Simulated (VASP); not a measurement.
Dy2B:

```
Dy B
1.0
     3.26694    0.00000    0.00000
    -1.63347    2.82925    0.00000
     0.00000    0.00000    6.21403
Dy B
2 1
Direct
  0.66667 0.33333 0.75423
  0.33333 0.66667 0.24577
  0.00000 0.00000 0.00000
```

The cell was generated, and may not be a known phase.

* Program: VASP 6.6.1
* Task: relaxation of cell and atoms
* Functional: PBE
* Potentials or basis: VASP PAW PBE potentials, release 64 (Dy_3, B), 4f in core
* Cutoff: 500 eV
* k mesh: 6 × 6 × 4
* Occupations: gaussian, width 0.1 eV
* Spin: no spin polarisation

At the start: pressure 18.9 GPa; volume 19.15 Å³/atom.

Problem. How do energy, volume and symmetry change on relaxing?

Solution. Over 15 steps the energy falls by 285.3 meV/atom and the volume is 25.96 Å³/atom (+35.6 %); space group P-3m1 (No. 164, to 0.1 Å) before and after.

The path:
```tsv
step	energy change (eV)	largest force (eV/Å)	pressure (GPa)	volume (Å³)
1	0.0000	1.0387	18.89	57.44
2	-0.5331	1.0416	-5.60	78.31
3	-0.6965	0.5548	0.27	70.39
4	-0.7461	0.4680	0.20	71.27
5	-0.7884	0.4532	0.04	72.58
6	-0.8120	0.3480	-0.28	74.99
7	-0.8314	0.0716	1.37	74.87
8	-0.8315	0.0417	1.25	74.87
9	-0.8501	0.0142	-0.02	77.40
10	-0.8516	0.0426	-0.51	78.46
11	-0.8540	0.0812	0.08	78.19
12	-0.8541	0.0623	-0.01	78.23
13	-0.8548	0.0454	-0.10	78.20
14	-0.8555	0.0130	-0.30	78.10
15	-0.8559	0.0269	-0.19	77.87
```

Final structure:
```cif
data_structure
_symmetry_space_group_name_H-M 'P 1'
_symmetry_Int_Tables_number 1
_cell_length_a 3.7393
_cell_length_b 3.7393
_cell_length_c 6.4309
_cell_angle_alpha 90.000
_cell_angle_beta 90.000
_cell_angle_gamma 120.000
_cell_volume 77.87
loop_
_atom_site_label
_atom_site_type_symbol
_atom_site_fract_x
_atom_site_fract_y
_atom_site_fract_z
_atom_site_occupancy
Dy1 Dy 0.66667 0.33333 0.78257 1
Dy2 Dy 0.33333 0.66667 0.21743 1
B1 B 0.00000 0.00000 0.00000 1
```

Caveat: the k points lie up to 0.32 Å⁻¹ apart in the final cell, too coarse for converged energies and pressures of a metal; the volume moved by over 15 % at a fixed basis, so the end points are rough.

The PBE cell relaxation behind this (3 atoms in its input) took 3 min (wall time) on one MPI rank of Intel Xeon 8259CL. The command was `mpirun -np 1 vasp_std > vasp.out`. The host was shared with other jobs, which can slow a run.
